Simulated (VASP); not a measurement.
Crystal: PtS2.

```
Pt S
1.0
     3.55262    0.00000    0.00000
    -1.77631    3.07666    0.00000
     0.00000    0.00000    5.12283
Pt S
1 2
Cartesian
  0.0000 0.0000 0.0000
  0.0000 2.0511 1.2257
  1.7763 1.0256 3.8972
```

Base run:

```yaml
Program: VASP 6.6.1
Functional: PBE
Potentials_or_basis: VASP PAW PBE potentials, release 64 (Pt, S)
Cutoff: 500 eV
k_mesh: 6 × 6 × 4
Occupations: gaussian, width 0.5 eV
Spin: no spin polarisation
```

Its results: band gap on the k mesh 0.86 eV (least direct gap 1.42 eV); pressure 3.3 GPa; largest force 0.056 eV/Å.

**Question.** After a change of settings the same cell gave: band gap on the k mesh 0.85 eV (least direct gap 1.42 eV); pressure -0.3 GPa; largest force 0.060 eV/Å. Which change was it?
A. occupations from gaussian, width 0.5 eV to gaussian, width 0.01 eV
B. k mesh from 6 × 6 × 4 to 5 × 5 × 5; occupations from gaussian, width 0.5 eV to gaussian, width 0.01 eV
C. k mesh from 6 × 6 × 4 to 2 × 2 × 2; occupations from gaussian, width 0.5 eV to gaussian, width 0.01 eV
D. occupations from gaussian, width 0.5 eV to gaussian, width 0.01 eV; dispersion from none to D4

**Answer.** D.

Caveats: spin-orbit coupling is left out, which moves the levels of the heavy elements; the cell stands under pressure (at least some runs); so wide a smearing shifts energies and pressures (at least some runs).

Wall times with 3 atoms in the input: PBE single point (5 runs), 10 to 31 s each; PBE+D4 single point, 26 s. They ran on one MPI rank of Intel Xeon 8481C. Launch command: `mpirun -np 1 vasp_std > vasp.out`. Each time covers all that its run computed. The hosts were shared with other jobs.
